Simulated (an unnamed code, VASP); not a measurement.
One calculation of LaH3O3, two programs

File POSCAR:

```
LaH3O3
1.0
    6.6168440000      0.0000000000      0.0000000000
    0.0000000000      3.8322320000      0.0000000000
   -3.2648680000      0.0000000000      5.8101830000
La H O
2 6 6
Direct
    0.1635890000      0.7500000000      0.8300110000
    0.8364110000      0.2500000000      0.1699890000
    0.6354670000      0.7500000000      0.3513550000
    0.6399060000      0.7500000000      0.8014510000
    0.2160550000      0.7500000000      0.3561090000
    0.3645330000      0.2500000000      0.6486450000
    0.3600940000      0.2500000000      0.1985490000
    0.7839450000      0.2500000000      0.6438910000
    0.5858280000      0.7500000000      0.1874770000
    0.8067310000      0.7500000000      0.9015280000
    0.1052010000      0.7500000000      0.4127210000
    0.4141720000      0.2500000000      0.8125230000
    0.1932690000      0.2500000000      0.0984720000
    0.8947990000      0.2500000000      0.5872790000
```

The input INCAR.step1:

```
ALGO     = Normal         # electronic algorithm
EDIFF    = 1E-4           # SCF threshold, eV
ENCUT    = 520            # plane-wave cutoff, eV
GGA      = PE             # functional
ISMEAR   = -1             # smearing method
LASPH    = T              # aspherical terms in the spheres
LCHARG   = F              # write CHGCAR
LREAL    = F              # projectors in reciprocal space
LWAVE    = T              # write WAVECAR
NBANDS   = 45             # bands
NELM     = 100            # most SCF steps
PREC     = Accurate       # precision mode
SIGMA    = 0.02           # smearing width, eV
```

Contents of INCAR.step2:

```
ALGO     = Normal         # electronic algorithm
EDIFF    = 1E-8           # SCF threshold, eV
ENCUT    = 520            # plane-wave cutoff, eV
ISIF     = 2              # what is computed and relaxed
ISMEAR   = -1             # smearing method
ISTART   = 1            
LASPH    = T              # aspherical terms in the spheres
LCHARG   = F              # write CHGCAR
LEFG     = T            
LMIXTAU  = T            
LREAL    = F              # projectors in reciprocal space
LWAVE    = F              # write WAVECAR
METAGGA  = R2SCAN         # meta-GGA
NBANDS   = 45             # bands
NELM     = 100            # most SCF steps
PREC     = Accurate       # precision mode
SIGMA    = 0.02           # smearing width, eV
```

The input KPOINTS:

```
k-points
0
Gamma
  4 6 4
```

Input for the unnamed code:

```yaml
crystal:
  lattice:
    - [6.616844, 0.0, 0.0]
    - [0.0, 3.832232, 0.0]
    - [-3.264868, 0.0, 5.810183]
  atoms:
    - { symbol: La, position: [0.163589, 0.75, 0.830011] }
    - { symbol: La, position: [0.836411, 0.25, 0.169989] }
    - { symbol: H, position: [0.635467, 0.75, 0.351355] }
    - { symbol: H, position: [0.639906, 0.75, 0.801451] }
    - { symbol: H, position: [0.216055, 0.75, 0.356109] }
    - { symbol: H, position: [0.364533, 0.25, 0.648645] }
    - { symbol: H, position: [0.360094, 0.25, 0.198549] }
    - { symbol: H, position: [0.783945, 0.25, 0.643891] }
    - { symbol: O, position: [0.585828, 0.75, 0.187477] }
    - { symbol: O, position: [0.806731, 0.75, 0.901528] }
    - { symbol: O, position: [0.105201, 0.75, 0.412721] }
    - { symbol: O, position: [0.414172, 0.25, 0.812523] }
    - { symbol: O, position: [0.193269, 0.25, 0.098472] }
    - { symbol: O, position: [0.894799, 0.25, 0.587279] }
kpoints:
  mp_grid: { grid: [4, 6, 4] }
scf:
  occupations: { method: fermi_dirac, width: 0.02 }
hamiltonian:
  xc: r2scan
  pseudopotentials: { kind: paw }
output:
  forces: true
  stress: true
  populations: true
  efg:
    quadrupole_moments_barn: { La: 0.206, H: 0.00285783, O: -0.02558 }
    contact_densities: true
  write_density: true
  write_potential: true
  elf: true
  volumetric_format: npy
```

Alike in both runs: task electric field gradients; functional r2SCAN; k mesh 4 × 6 × 4; occupations fermi-dirac, width 0.02 eV; no spin polarisation.

|  | VASP | unnamed code |
| --- | --- | --- |
| version | VASP 6.6.1 | unnamed code |
| potentials or method | VASP PAW PBE potentials, release 64 (La, H, O) | plane-wave PAW, scalar-relativistic |
| plane-wave cutoff (eV) | 520 | 500 |
| valence electrons in the cell | 64 | 64 |

VASP gave:

| Property | Result |
| --- | --- |
| gap on the k mesh at the Fermi level (eV) | 4.35 |
| pressure (GPa) | -2.6 |
| traceless stress, the component that is largest in VASP (GPa) | 0.64 |
| rms of the force components (eV/Å) | 0.164 |
| size of Vzz on the site where it differs most (V/Å²) | 126.7 |

Question: Estimate the unnamed code's values.

Answer: gap on the k mesh at the Fermi level (eV): 4.40; pressure (GPa): -2.5; traceless stress, the component that is largest in VASP (GPa): 1.04; rms of the force components (eV/Å): 0.246; size of Vzz on the site where it differs most (V/Å²): 128.8.

VASP's potentials were made for PBE, not for r2SCAN. Atom by atom the forces differ by 0.093 eV/Å (rms over components). The functional is the same, so the differences come from potentials, cutoffs and numerics.

Spin-orbit coupling is off throughout.

How long it took:

- unnamed code: 63 s of wall time on 1 thread of an Arm Neoverse V1, started by `dft run input.yaml --threads 1 --pin off --max-ram 2560MiB --backend cpu --events-out ev --progress --plain --runs-dir out`.

Each run was timed once on a host shared with other jobs, which can slow it. A time includes anything else that the run computed. The unnamed code was a development build. These times show the scale of the cost.
